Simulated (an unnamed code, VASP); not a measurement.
# Zr2BeMo3 in VASP and in the unnamed code

```
Zr Be Mo
1.0
     3.96374    0.00000    0.00000
    -1.98187    3.43270    0.00000
     0.00000    0.00000    7.34889
Zr Be Mo
2 1 3
Direct
  0.00000 0.00000 0.79611
  0.00000 0.00000 0.20389
  0.00000 0.00000 0.50000
  0.33333 0.66667 0.80093
  0.33333 0.66667 0.19907
  0.33333 0.66667 0.50000
```

Alike in both runs: task relaxation of cell and atoms; functional PBE; k mesh 5 × 5 × 2; occupations gaussian, width 0.2 eV; no spin polarisation.

```csv
,VASP,unnamed code
version,VASP 6.6.1,unnamed code
potentials or method,"VASP PAW PBE potentials, release 64 (Zr_sv, Be, Mo_sv), cutoff 600 eV","scalar-relativistic, plane waves, PAW"
valence electrons in the cell,68,68
```

```csv
,VASP,unnamed code,unnamed code less VASP
"gap on the k mesh at the Fermi level, each at its own relaxed structure (eV)",none,none,-
relaxed volume (Å³/atom),22.40,22.19,-0.202
relaxed length of the cell vector where the two differ most in proportion (Å),4.497,4.473,-0.0249
```

A gap of «none» marks a metal or a gap that the smearing closes.

The k mesh is coarse, so the values compare programs but aren't converged. Noted on VASP's run: the volume moved by over 15 %.

Wall times: PBE cell relaxation in the unnamed code, 31 s on one thread of Arm Neoverse V1. The hosts were shared, so the times are rough. The unnamed code was a development build.
